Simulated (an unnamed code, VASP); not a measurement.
# One calculation of Sr4HfO, two programs

```
Sr Hf O
1.0
     6.21528    0.00000    0.00000
    -3.10764    5.38259    0.00000
     0.00000    0.00000    4.72089
Sr Hf O
4 1 1
Direct
  0.33333 0.66667 0.00000
  0.16764 0.33528 0.50000
  0.66472 0.83236 0.50000
  0.16764 0.83236 0.50000
  0.66667 0.33333 0.00000
  0.00000 0.00000 0.00000
```

Change from the starting cell: species swapped into the NdAlCu4 type (P-6m2, No. 187).

Alike in both runs: task relaxation of cell and atoms; functional PBE; k mesh 3 × 3 × 4; occupations gaussian, width 0.1 eV; no spin polarisation.

|  | VASP | unnamed code |
| --- | --- | --- |
| version | VASP 6.6.1 | unnamed code |
| potentials or method | VASP PAW PBE potentials, release 64 (Sr_sv, Hf_pv, O), cutoff 600 eV | scalar-relativistic, plane waves, PAW |
| valence electrons in the cell | 56 | 72 |

```tsv
	VASP	unnamed code	unnamed code less VASP
gap on the k mesh at the Fermi level, each at its own relaxed structure (eV)	none	none	-
relaxed volume (Å³/atom)	34.55	35.53	+0.974
relaxed length of the cell vector where the two differ most in proportion (Å)	8.173	8.332	+0.1585
```

A gap of «none» marks a metal or a gap that the smearing closes. VASP's potentials hold 56 valence electrons a cell and the unnamed code's 72, so a difference there can come from the potentials and not from the codes.

The k mesh is coarse, so the values compare programs but aren't converged. Spin-orbit coupling is off throughout. Noted on VASP's run: the volume moved by over 15 %.

How long it took:

|  | VASP | unnamed code |
| --- | --- | --- |
| wall time | not given | 185 s |
| run on | 1 core | 1 thread |
| processor | AMD EPYC 9R45 (Zen 5) | Intel Xeon at 2.7 GHz |
| launch command | `mpirun -np 1 vasp_std > vasp.out` | `dft run input.yaml --threads 1 --pin off --max-ram 2560MiB --backend cpu --events-out ev --progress --plain --runs-dir out` |

Each run was timed once on a shared host, so it is rough. The unnamed code's time covers its whole relaxation, of 15 steps. The unnamed code was a development build. These times show the scale of the cost.
